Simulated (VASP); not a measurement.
# InSb (F-43m) in VASP: further runs

The runs below take InSb through single point, with r2SCAN.

Program: VASP 6.6.1. These are calculated values, not measurements. Logs are shortened: lines on timing, memory, paths and dates and some standing lists are left out, and cuts for length are marked.

## (1) The cell of the first run

The structure is cubic, space group F-43m (No. 216). Conventional cell: a = 6.490 Å, b = 6.490 Å, c = 6.490 Å, α = 90.00°, β = 90.00°, γ = 90.00°. Within 3.7 Å of In (site symmetry -43m) lie 4 Sb at 2.81 Å. Sb (site symmetry -43m) has 4 In at 2.81 Å within 3.7 Å.

## (2) Single point, r2SCAN (strained cell)

The input, POSCAR:

```
InSb
1.0
    0.0000000000      3.2448727774      3.2448727774
    3.2448727774      0.0000000000      3.2448727774
    3.2448727774      3.2448727774      0.0000000000
In Sb
1 1
Direct
    0.0000000000      0.0000000000      0.0000000000
    0.2500000000      0.2500000000      0.2500000000
```

The input, INCAR.step1:

```
PREC = Accurate
ENCUT = 550
ISMEAR = 0
SIGMA = 0.1
LREAL = F
LASPH = T
NELM = 120
NBANDS = 16
GGA = PE
ALGO = Normal
EDIFF = 1E-5
LWAVE = T
LCHARG = F
GGA_COMPAT = F
```

The input, INCAR.step2:

```
PREC = Accurate
ENCUT = 550
EDIFF = 1E-6
ISMEAR = 0
SIGMA = 0.1
LREAL = F
LASPH = T
NELM = 120
ALGO = Normal
ISIF = 2
LWAVE = F
LCHARG = F
METAGGA = R2SCAN
LMIXTAU = T
NBANDS = 16
ISTART = 1
GGA_COMPAT = F
```

The input, KPOINTS:

```
Automatic mesh
0
Gamma
  10 10 10
```

Potentials or basis: VASP PAW PBE potentials, release 64 (In_d, Sb).

On the command line:

```
$ cat potpaw_PBE.64/In_d/POTCAR potpaw_PBE.64/Sb/POTCAR > POTCAR
$ cp INCAR.step1 INCAR
$ mpirun -np 1 vasp_std > vasp.out
$ cp INCAR.step2 INCAR
$ mpirun -np 1 vasp_std > vasp.out
```

OUTCAR:

```text
PREC = Accurate
   ENCUT = 550
   EDIFF = 1E-6
   ISMEAR = 0
   LREAL = F
   LASPH = T
   NELM = 120
   ISIF = 2
   METAGGA = R2SCAN
   ISTART = 1

 ion  position               nearest neighbor table
   1  0.000  0.000  0.000-   2 2.81   2 2.81   2 2.81   2 2.81
   2  0.250  0.250  0.250-   1 2.81   1 2.81   1 2.81   1 2.81

  LATTYP: Found a face centered cubic cell.
 ALAT       =     6.4897455548

  Lattice vectors:

 A1 = (   0.0000000000,   3.2448727774,   3.2448727774)
 A2 = (   3.2448727774,   0.0000000000,   3.2448727774)
 A3 = (   3.2448727774,   3.2448727774,   0.0000000000)

Analysis of symmetry for initial positions (statically):
=====================================================================
 Subroutine PRICEL returns:
 Original cell was already a primitive cell.

 Routine SETGRP: Setting up the symmetry group for a
 face centered cubic supercell.

 Subroutine GETGRP returns: Found 24 space group operations
 (whereof 24 operations were pure point group operations)
 out of a pool of 48 trial point group operations.

The static configuration has the point symmetry T_d .

Analysis of symmetry for dynamics (positions and initial velocities):
=====================================================================
 Subroutine PRICEL returns:
 Original cell was already a primitive cell.

 Routine SETGRP: Setting up the symmetry group for a
 face centered cubic supercell.

 Subroutine GETGRP returns: Found 24 space group operations
 (whereof 24 operations were pure point group operations)
 out of a pool of 48 trial point group operations.

The dynamic configuration has the point symmetry T_d .

 Subroutine INISYM returns: Found 24 space group operations
 (whereof 24 operations are pure point group operations),
 and found     1 'primitive' translations

----------------------------------------------------------------------------------------

                                     Primitive cell

  volume of cell :      68.3318

  direct lattice vectors                    reciprocal lattice vectors
     0.000000000  3.244872777  3.244872777    -0.154089246  0.154089246  0.154089246
     3.244872777  0.000000000  3.244872777     0.154089246 -0.154089246  0.154089246
     3.244872777  3.244872777  0.000000000     0.154089246  0.154089246 -0.154089246

  length of vectors
     4.588943090  4.588943090  4.588943090     0.266890403  0.266890403  0.266890403

  position of ions in fractional coordinates (direct lattice)
[... 79 lines left out ...]
   EDIFF  = 0.1E-05   stopping-criterion for ELM
   LREAL  =      F    real-space projection
   EDIFFG = 0.1E-04   stopping-criterion for IOM
   NSW    =      0    number of steps for IOM
   IBRION =     -1    ionic relax: 0-MD 1-quasi-New 2-CG
   NFREE  =      0    steps in history (QN), initial steepest desc. (CG)
   ISIF   =      2    stress and relaxation
   ISYM   =      2    0-nonsym 1-usesym 2-fastsym
   POTIM  = 0.5000    time-step for ionic-motion
   TEBEG  =    0.0;   TEEND  =   0.0 temperature during run
   PSTRESS=    0.0 pullay stress
   NELECT =      18.0000    total number of electrons
   NUPDOWN=      -1.0000    fix difference up-down
   EMIN   =  10.00;   EMAX   =-10.00  energy-range for DOS
   EFERMI =   0.00;   METHOD = LEGACY
   ISMEAR =     0;   SIGMA  =   0.10  broadening in eV -4-tet -1-fermi 0-gaus
   EFERMI_NEDOS =   21; number of points for ismear=-14 and -15
   IALGO  =     38    algorithm
   IMIX   =      4    mixing-type and parameters
     AMIX     =   0.40;   BMIX     =  1.00
     AMIX_MAG =   1.60;   BMIX_MAG =  1.00
  volume/ion in A,a.u.               =      34.17       230.56
  Fermi-wavevector in a.u.,A,eV,Ry     =   1.049441  1.983156 14.984453  1.101326
  Thomas-Fermi vector in A             =   2.184404
   LORBIT       =      0    0 simple, 1 ext, 2 COOP (PROOUT), +10 PAW based schemes
   METAGGA = R2SCAN    functional components
   LHFCALC =     F    Hartree Fock is set to
   AEXX    =    0.0000 exact exchange contribution
   IVDW    =     0    specifies the selected vdW correction
   LEPSILON=     F    determine dielectric tensor
   LRPA    =     F    only Hartree local field effects (RPA)
 non-spin polarized calculation
 Gauss-broadening in eV      SIGMA  =   0.10
  energy-cutoff  :      550.00
  volume of cell :       68.33
 maximum number of plane-waves:      2044
   NGX = 17   NGY = 17   NGZ = 17

 number of electron      17.9999992 magnetization

 Free energy of the ion-electron system (eV)
  ---------------------------------------------------
  ext. energy  EPLUGINS =         0.00000000
  ---------------------------------------------------
  free energy    TOTEN  =       -48.75851813 eV

  energy without entropy =      -48.75845378  energy(sigma->0) =      -48.75848595

 E-fermi :   4.9936     XC(G=0):  -9.2205

 val. band max:        4.8687466929   @ k =   0.0000   0.0000   0.0000
 cond. band min:       5.0774886237   @ k =   0.0000   0.0000   0.0000
 fundamental gap:      0.2087419309
 Fermi energy:         4.9935791265

 k-point     1 :       0.0000    0.0000    0.0000
  band No.  band energies     occupation
      1     -10.2150      2.00000
      2     -10.2150      2.00000
      3     -10.2149      2.00000
      4     -10.1145      2.00000
      5     -10.1145      2.00000
      6      -6.2204      2.00000
[... 433 lines left out ...]
      3     -10.1782      2.00000
      4     -10.1288      2.00000
      5     -10.1071      2.00000
      6      -4.7827      2.00000
[... 8 lines left out ...]
     15      14.9830      0.00000
     16      15.5080      0.00000

 [... further k-points ...]

------------------------ aborting loop because EDIFF is reached ----------------------------------------

  FORCE on cell =-STRESS in cart. coord.  units (eV):
  Direction    XX          YY          ZZ          XY          YZ          ZX
  --------------------------------------------------------------------------------------
  -------------------------------------------------------------------------------------
  Total        0.6015414      0.6015414      0.6015414      0.0000000      0.0000000     -0.0000000
  in kB       14.1043510     14.1043510     14.1043510      0.0000000      0.0000000     -0.0000000
  external PRESSURE =      14.1043510 kB  Pullay stress =       0.0000000 kB

 VOLUME and BASIS-vectors are now :
 -----------------------------------------------------------------------------
  energy-cutoff  :      550.00
  volume of cell :       68.33
      direct lattice vectors                 reciprocal lattice vectors
     0.000000000  3.244872777  3.244872777    -0.154089246  0.154089246  0.154089246
     3.244872777  0.000000000  3.244872777     0.154089246 -0.154089246  0.154089246
     3.244872777  3.244872777  0.000000000     0.154089246  0.154089246 -0.154089246

 POSITION                                       TOTAL-FORCE (eV/Angst)
 -----------------------------------------------------------------------------------
      0.00000      0.00000      0.00000         0.000000      0.000000      0.000000
      1.62244      1.62244      1.62244        -0.000000     -0.000000     -0.000000
 -----------------------------------------------------------------------------------
    total drift:                                0.000000      0.000000      0.000000

  FREE ENERGIE OF THE ION-ELECTRON SYSTEM (eV)
  ---------------------------------------------------
  free  energy   TOTEN  =       -48.7585181334 eV

  energy  without entropy=      -48.7584537753  energy(sigma->0) =      -48.75848595
```

OUTCAR.step1:

```text
PREC = Accurate
   ENCUT = 550
   ISMEAR = 0
   LREAL = F
   LASPH = T
[... 676 lines left out ...]
 -----------------------------------------------------------------------------------
      0.00000      0.00000      0.00000         0.000000      0.000000      0.000000
      1.62244      1.62244      1.62244        -0.000000     -0.000000     -0.000000
 -----------------------------------------------------------------------------------
    total drift:                                0.000000      0.000000      0.000000

  FREE ENERGIE OF THE ION-ELECTRON SYSTEM (eV)
  ---------------------------------------------------
  free  energy   TOTEN  =        -6.9126275114 eV

  energy  without entropy=       -6.9124304563  energy(sigma->0) =       -6.91252898
```

Run time: 3.6 min. Hardware: 1 thread of Intel Xeon (Emerald Rapids), shared host; peak memory 0.25 GiB.

Results:

| Item | Value |
| --- | --- |
| Free energy | -48.7585 eV |
| Pressure | 1.4 GPa |
| Band gap on the k mesh | 0.21 eV |

Caveat: the cell differs from its parent crystal (strained cell); semilocal functionals underestimate gaps, and a narrow one can read as zero; the PAW data sets were made with another functional, which shifts forces and pressure a little; spin-orbit coupling is left out, which moves the levels of the heavy elements.

## (3) Single point, r2SCAN

POSCAR is that of step 2.

The input, INCAR.step1:

```
SYSTEM = InSb
ALGO = Normal
EDIFF = 1E-5
ENCUT = 550
GGA = PE
GGA_COMPAT = .FALSE.
ISMEAR = 0
LASPH = .TRUE.
LCHARG = .FALSE.
LREAL = .FALSE.
LWAVE = .TRUE.
NBANDS = 16
NELM = 120
PREC = Accurate
SIGMA = 0.01
```

The input, INCAR.step2:

```
SYSTEM = InSb
ALGO = Normal
EDIFF = 1E-6
ENCUT = 550
GGA_COMPAT = .FALSE.
ISIF = 2
ISMEAR = 0
ISTART = 1
LASPH = .TRUE.
LCHARG = .FALSE.
LMIXTAU = .TRUE.
LREAL = .FALSE.
LWAVE = .FALSE.
METAGGA = R2SCAN
NBANDS = 16
NELM = 120
PREC = Accurate
SIGMA = 0.01
```

The input, KPOINTS:

```
k-points
0
G
  10 10 10
  0 0 0
```

Potentials or basis: VASP PAW PBE potentials, release 64 (In_d, Sb).

On the command line:

```
$ cat potpaw_PBE.64/In_d/POTCAR potpaw_PBE.64/Sb/POTCAR > POTCAR
$ cp INCAR.step1 INCAR
$ mpirun -np 1 vasp_std > vasp.out
$ cp INCAR.step2 INCAR
$ mpirun -np 1 vasp_std > vasp.out
```

Wall time 3.6 min (1 thread of Intel Xeon (Emerald Rapids), shared host); peak memory 0.25 GiB.

Results (log left out):

| Property | Result |
| --- | --- |
| Free energy | -48.7585 eV |
| Pressure | 1.4 GPa |
| Band gap on the k mesh | 0.21 eV |

Levels at points of the mesh, in eV from the valence-band top:
```tsv
k point	band 6	band 7	band 8	band 9	band 10	band 11	band 12	band 13
(0.00, 0.00, 0.00)	-11.09	0.00	0.00	0.00	0.21	3.22	3.22	3.22
(0.50, 0.00, 0.00)	-9.65	-5.75	-1.04	-1.04	0.83	4.10	4.10	6.48
(0.50, 0.50, 0.00)	-9.01	-6.05	-2.34	-2.34	1.56	1.58	8.71	8.71
```

Caveat: semilocal functionals underestimate gaps, and a narrow one can read as zero; the PAW data sets were made with another functional, which shifts forces and pressure a little; spin-orbit coupling is left out, which moves the levels of the heavy elements.
